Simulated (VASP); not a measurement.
Be2V, 12 atoms in the cell. Symmetry: P6_3/mmc, No. 194, hexagonal system. Conventional cell: a = 4.366 Å, b = 4.366 Å, c = 7.041 Å, α = 90.00°, β = 90.00°, γ = 120.00°. Be (site symmetry -3m) has 6 Be at 2.19 Å and 6 V at 2.57 Å within 2.9 Å. Within 2.8 Å of Be (site symmetry mm2) lie 6 Be at 2.12 to 2.24 Å and 6 V at 2.53 to 2.55 Å. V (site symmetry 3m) has 12 Be at 2.53 to 2.57 Å and 4 V at 2.57 to 2.69 Å within 3.3 Å. 

- Program: VASP 6.6.1
- Task: relaxation of cell and atoms
- Functional: PBEsol
- Potentials or basis: VASP PAW PBE potentials, release 64 (Be, V_sv)
- Cutoff: 600 eV
- k mesh: 9 × 9 × 6
- Occupations: gaussian, width 0.1 eV
- Spin: no spin polarisation
- Dipole correction: no
- Further INCAR settings: ALGO = Fast; EDIFF = 1e-06; IBRION = 2; EDIFFG = -0.005; NSW = 70; ISIF = 3

Potentials or basis: VASP PAW PBE potentials, release 64 (Be, V_sv).

Command:

```sh
$ cat potpaw_PBE.64/Be/POTCAR potpaw_PBE.64/V_sv/POTCAR > POTCAR
$ mpirun -np 1 vasp_std > vasp.out
```

Hardware: 1 thread of Intel(R) Xeon(R) 6975P-C (Granite Rapids) (shared host).

Task: How long does it take, and how much memory?

Result: Run time: 9.5 min on 1 thread of Intel(R) Xeon(R) 6975P-C (Granite Rapids), on a shared host, peak memory 0.41 GiB. Counts: scf iterations 65, k points 48, ion steps 7.
